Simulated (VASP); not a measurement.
A run of VASP 6.6.1:

INCAR

```
ALGO     = Normal         # electronic algorithm
EDIFF    = 1E-6           # SCF threshold, eV
ENCUT    = 500            # plane-wave cutoff, eV
GGA_COMPAT= False        
ISIF     = 2              # what is computed and relaxed
ISMEAR   = 0              # smearing method
LASPH    = True           # aspherical terms in the spheres
LCHARG   = False          # write CHGCAR
LREAL    = False          # projectors in reciprocal space
LWAVE    = False          # write WAVECAR
NBANDS   = 21             # bands
NELM     = 120            # most SCF steps
PREC     = Accurate       # precision mode
SIGMA    = 0.05           # smearing width, eV
```

KPOINTS

```
k-points
0
Gamma
  6 6 6
```

The input POSCAR:

```
K2Pt
1.0
    0.0000000000      3.6680192458      3.6680192458
    3.6680192458      0.0000000000      3.6680192458
    3.6680192458      3.6680192458      0.0000000000
K Pt
2 1
Direct
    0.7500000000      0.7500000000      0.7500000000
    0.2500000000      0.2500000000      0.2500000000
    0.0000000000      0.0000000000      0.0000000000
```

Potentials or basis: VASP PAW LDA potentials, release 64 (K_sv, Pt).

Launch:

```console
$ cat potpaw_LDA.64/K_sv/POTCAR potpaw_LDA.64/Pt/POTCAR > POTCAR
$ mpirun -np 1 vasp_std > vasp.out
```

Hardware: 1 thread of Intel Xeon 8481C (shared host).

Question: How long does it take, and how much memory?

Answer: Run time: 22 s on 1 thread of Intel Xeon 8481C, on a shared host, peak memory 0.21 GiB. Counts: scf iterations 14, k points 16.
